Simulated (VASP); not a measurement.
A run of VASP 6.6.1 is set up as follows.

INCAR

```
PREC     = Accurate       # precision mode
ENCUT    = 600            # plane-wave cutoff, eV
EDIFF    = 1E-6           # SCF threshold, eV
ISMEAR   = 0              # smearing method
SIGMA    = 0.1            # smearing width, eV
LREAL    = F              # projectors in reciprocal space
LASPH    = T              # aspherical terms in the spheres
NELM     = 60             # most SCF steps
ALGO     = Fast           # electronic algorithm
ISIF     = 3              # what is computed and relaxed
LWAVE    = F              # write WAVECAR
LCHARG   = F              # write CHGCAR
GGA      = PS             # functional
IBRION   = 2              # ionic algorithm
NSW      = 80             # ionic steps
EDIFFG   = -0.01          # ionic threshold
```

KPOINTS

```
regular mesh
0
Gamma
  18 18 4
```

File POSCAR:

```
Li
1.0
    3.0535316263      0.0000000000      0.0000000000
   -1.5267658131      2.6444359597      0.0000000000
    0.0000000000      0.0000000000      9.8851169729
Li
4
Direct
    0.0000000000      0.0000000000      0.0000000000
    0.0000000000      0.0000000000      0.5000000000
    0.3333333333      0.6666666667      0.2500000000
    0.6666666667      0.3333333333      0.7500000000
```

Potentials or basis: VASP PAW PBE potentials, release 64 (Li_sv).

Launch:

```console
$ cat potpaw_PBE.64/Li_sv/POTCAR > POTCAR
$ mpirun -np 1 vasp_std > vasp.out
```

(1) What does it give for the space group after relaxing (to 0.1 Å)?

(2) Predict the relaxed cell.

(3) What does it give for the relaxed volume?

Answers

(1) P6_3/mmc (No. 194).

(2) a = 3.040 Å, b = 3.040 Å, c = 10.026 Å, α = 90.00°, β = 90.00°, γ = 120.00°.

(3) 20.06 Å³/atom.

Caveat: the cutoff is under 1.25 times the usual one of these potentials, so pressure, stress and relaxed cells hold a basis-set (Pulay) error; the PAW data sets were made with another functional, which shifts forces and pressure a little.

The PBEsol cell relaxation behind this (4 atoms in its input) took 3.2 min of wall time on one MPI rank of Intel Xeon 6975P-C (Granite Rapids). The host was shared, so the time is rough.
